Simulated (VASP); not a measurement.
Wanted: the native input for a VASP 6.6.1 run.

- Task: single point
- Functional: PBE
- Potentials or basis: VASP PAW PBE potentials, release 64 (Hf_pv)
- Cutoff: 520 eV
- k mesh: 16 × 16 × 16
- Occupations: fermi-dirac, width 0.08 eV
- Spin: no spin polarisation
- Dipole correction: no
- Further INCAR settings: ALGO = Normal; EDIFF = 1e-06; NBANDS = 11

The structure of Hf lies in POSCAR:

```
Hf
1.0
   -1.7377007743      1.7377007743      1.7377007743
    1.7377007743     -1.7377007743      1.7377007743
    1.7377007743      1.7377007743     -1.7377007743
Hf
1
Direct
    0.0000000000      0.0000000000      0.0000000000
```

This cell differs from its parent crystal: volume scaled by 0.9405.

The input as run:

INCAR

```
SYSTEM = Hf
ALGO = Normal ; EDIFF = 1E-6
ENCUT = 520 ; GGA = PE
ISIF = 2 ; ISMEAR = -1
LASPH = .True. ; LCHARG = .False.
LREAL = .False. ; LWAVE = .False.
NBANDS = 11 ; NELM = 100
PREC = Accurate ; SIGMA = 0.08
```

KPOINTS

```
k-points
0
Gamma
  16 16 16
  0 0 0
```

Potentials or basis: VASP PAW PBE potentials, release 64 (Hf_pv).

Command:

```sh
$ cat potpaw_PBE.64/Hf_pv/POTCAR > POTCAR
$ mpirun -np 1 vasp_std > vasp.out
```

It gave:

```yaml
Pressure: 6.4 GPa
Band_gap_on_the_k_mesh: zero (band 5 reaches 6.59 eV, above the bottom of band 6 at 4.22 eV)
```

Caveat: spin-orbit coupling is left out, which moves the levels of the heavy elements.

Wall time 12 s on 1 thread of Intel Xeon 6975P-C (shared host), peak memory 0.16 GiB.
